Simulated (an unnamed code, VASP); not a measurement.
**Two plane-wave programs on YTl4P**

```xyz
6
Lattice="6.3382 0.0000 0.0000 0.0000 6.3382 0.0000 0.0000 0.0000 6.3382" Properties=species:S:1:pos:R:3 pbc="T T T"
Y     3.1691    3.1691    3.1691
Tl    1.4740    1.4740    1.4740
Tl    4.8642    4.8642    1.4740
Tl    4.8642    1.4740    4.8642
Tl    1.4740    4.8642    4.8642
P     0.0000    0.0000    0.0000
```

Alike in both runs: functional PBE; k mesh 3 × 3 × 3; occupations gaussian, width 0.2 eV; no spin polarisation.

The unnamed code relaxed the structure, and its values are those at the end. VASP's run is a single point on that final structure, the one shown.

|  | VASP | unnamed code |
| --- | --- | --- |
| version | VASP 6.6.1 | unnamed code |
| potentials or method | VASP PAW PBE potentials, release 64 (Y_sv, Tl_d, P) | scalar-relativistic, plane waves, PAW |
| plane-wave cutoff (eV) | 500 | 420 |
| valence electrons in the cell | 68 | 68 |

VASP gave:

| Quantity | Value |
| --- | --- |
| gap on the k mesh at the Fermi level (eV) | 0.18 |
| least direct gap on the mesh (eV) | 0.25 |
| pressure (GPa) | 0.2 |
| rms of the force components (eV/Å) | 0.020 |

Question: Which values does the unnamed code return?

Answer: gap on the k mesh at the Fermi level (eV): 0.18; least direct gap on the mesh (eV): 0.25; pressure (GPa): 0.3; rms of the force components (eV/Å): 0.017.

Spin-orbit coupling is off throughout.

Cost of the runs:

|  | unnamed code | VASP |
| --- | --- | --- |
| wall time | 32 s | not given |
| run on | 1 thread | 1 core |
| processor | Intel Xeon at 2.7 GHz | Intel Xeon 8259CL |
| launch command | `dft run input.yaml --threads 1 --pin off --max-ram 2560MiB --backend cpu --events-out ev --progress --plain --runs-dir out` | `mpirun -np 1 vasp_std > vasp.out` |

Each time is that of a single run on a host shared with other jobs, which can slow it. The unnamed code's time covers its whole relaxation, of 5 steps. The unnamed code was a development build. These times show the scale of the cost.
